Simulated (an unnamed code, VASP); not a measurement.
## GaSb in VASP and in the unnamed code

The input POSCAR:

```
GaSb
1.0
    0.0000000000      3.1189956238      3.1189956238
    3.1189956238      0.0000000000      3.1189956238
    3.1189956238      3.1189956238      0.0000000000
Sb Ga
1 1
Direct
    0.7500000000      0.7500000000      0.7500000000
    0.0000000000      0.0000000000      0.0000000000
```

Contents of INCAR.step1:

```
ALGO     = Normal         # electronic algorithm
EDIFF    = 1E-5           # SCF threshold, eV
ENCUT    = 440            # plane-wave cutoff, eV
GGA      = PE             # functional
GGA_COMPAT= F            
ISIF     = 2              # what is computed and relaxed
ISMEAR   = -1             # smearing method
LASPH    = T              # aspherical terms in the spheres
LCHARG   = F              # write CHGCAR
LREAL    = F              # projectors in reciprocal space
LWAVE    = T              # write WAVECAR
NBANDS   = 21             # bands
NELM     = 120            # most SCF steps
PREC     = Accurate       # precision mode
SIGMA    = 0.05           # smearing width, eV
```

Contents of INCAR.step2:

```
AEXX     = 0.25           # exact-exchange fraction
ALGO     = Normal         # electronic algorithm
EDIFF    = 1E-6           # SCF threshold, eV
ENCUT    = 440            # plane-wave cutoff, eV
GGA_COMPAT= F            
ISIF     = 2              # what is computed and relaxed
ISMEAR   = -1             # smearing method
ISTART   = 1            
LASPH    = T              # aspherical terms in the spheres
LCHARG   = F              # write CHGCAR
LHFCALC  = T              # exact exchange
LMIXTAU  = T            
LREAL    = F              # projectors in reciprocal space
LWAVE    = F              # write WAVECAR
METAGGA  = R2SCAN         # meta-GGA
NBANDS   = 21             # bands
NELM     = 120            # most SCF steps
PREC     = Accurate       # precision mode
PRECFOCK = Normal       
SIGMA    = 0.05           # smearing width, eV
```

KPOINTS

```
k-points
0
Gamma
  4 4 4
```

File input.yaml:

```yaml
crystal:
  lattice:
    - [0.0, 3.1189956238, 3.1189956238]
    - [3.1189956238, 0.0, 3.1189956238]
    - [3.1189956238, 3.1189956238, 0.0]
  atoms:
    - { symbol: Sb, position: [0.75, 0.75, 0.75] }
    - { symbol: Ga, position: [0.0, 0.0, 0.0] }
hamiltonian:
  xc: r2scan0
  pseudopotentials: { kind: paw }
kpoints:
  mp_grid: { grid: [4, 4, 4] }
scf:
  occupations: { method: fermi_dirac, width: 0.05 }
output:
  forces: true
  stress: true
  eigenvalues: true
```

Alike in both runs: task single point; functional r2SCAN0; k mesh 4 × 4 × 4; occupations fermi-dirac, width 0.05 eV; no spin polarisation.

```csv
,VASP,unnamed code
version,VASP 6.6.1,unnamed code
potentials or method,"VASP PAW PBE potentials, release 64 (Sb_d_GW, Ga_d)",unnamed-code PAW
plane-wave cutoff (eV),440,500
valence electrons in the cell,28,28
```

```csv
,VASP,unnamed code,unnamed code less VASP
gap on the k mesh at the Fermi level (eV),1.27,1.23,-0.039
least direct gap on the mesh (eV),1.27,1.23,-0.039
```

VASP's potentials were made for PBE, not for r2SCAN0.

The k mesh is coarse, so the values compare programs but aren't converged. Spin-orbit coupling is off throughout.

Time and hardware:

- unnamed code: 17 s of wall time on 2 threads of an Intel Xeon at 2.6 GHz (Ice Lake), started by `dft run input.yaml --threads 2 --pin off --max-ram 5632MiB --backend cpu --events-out ev --progress --plain --runs-dir out`.

Each run was timed once on a shared host, so it is rough. A time includes anything else that the run computed. The unnamed code was a development build. These times show the scale of the cost.
